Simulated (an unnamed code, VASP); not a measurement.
## Two plane-wave programs on Al15Ni16

```
Al Ni
1.0
     0.00000    5.78365    5.78365
     5.78365    0.00000    5.78365
     5.78365    5.78365    0.00000
Al Ni
15 16
Direct
  0.12417 0.12534 0.12535
  0.37166 0.37794 0.37739
  0.12419 0.12546 0.62512
  0.37203 0.37800 0.87258
  0.12417 0.62521 0.12550
  0.37162 0.87289 0.37760
  0.37399 0.87576 0.87541
  0.62417 0.12548 0.12532
  0.87454 0.37535 0.37482
  0.62409 0.12532 0.62504
  0.87651 0.37760 0.87318
  0.62424 0.62532 0.12522
  0.87660 0.87304 0.37773
  0.62411 0.62553 0.62502
  0.87710 0.87287 0.87268
  0.00084 0.99971 0.99992
  0.24756 0.25109 0.25060
  0.99909 0.00005 0.50049
  0.24855 0.25209 0.74983
  0.00031 0.50059 0.99876
  0.24890 0.75037 0.25077
  0.99882 0.50044 0.50112
  0.24935 0.75054 0.75014
  0.49973 0.99981 0.99891
  0.74913 0.25094 0.25111
  0.49812 0.99965 0.50216
  0.74970 0.25095 0.74839
  0.49890 0.50216 0.99919
  0.74962 0.74864 0.25091
  0.49926 0.50016 0.49971
  0.74976 0.75007 0.75059
```

Alike in both runs: task single point; functional PBE; k mesh 4 × 4 × 4; occupations methfessel-paxton of order 1, width 0.1 eV; no spin polarisation.

|  | VASP | unnamed code |
| --- | --- | --- |
| version | VASP 6.6.1 | unnamed code |
| potentials or method | VASP PAW PBE potentials, release 64 (Al, Ni) | plane-wave PAW DFT |
| plane-wave cutoff (eV) | 520 | 420 |
| valence electrons in the cell | 205 | 333 |

```csv
,VASP,unnamed code,unnamed code less VASP
rms of the force components (eV/Å),0.022,0.022,+0.0002
```

With one functional, cell and mesh, what is left measures potentials, basis and numerics. VASP's potentials hold 205 valence electrons a cell and the unnamed code's 333, so a difference there can come from the potentials and not from the codes.

Cost of the runs:

|  | VASP | unnamed code |
| --- | --- | --- |
| wall time | not given | 9.6 s |
| run on | 1 MPI rank | 2 threads |
| processor | AMD EPYC 7R13 (Zen 3) | AMD EPYC 7R13 (Zen 3) |
| GPUs | 1 NVIDIA H100 GPU | 1 NVIDIA H100 GPU |
| launch command | `mpirun -np 1 vasp_std > vasp.out` | not recorded |

Each time is that of a single run on a host shared with other jobs, which can slow it. A run may also have computed things that aren't shown. The unnamed code was a development build.
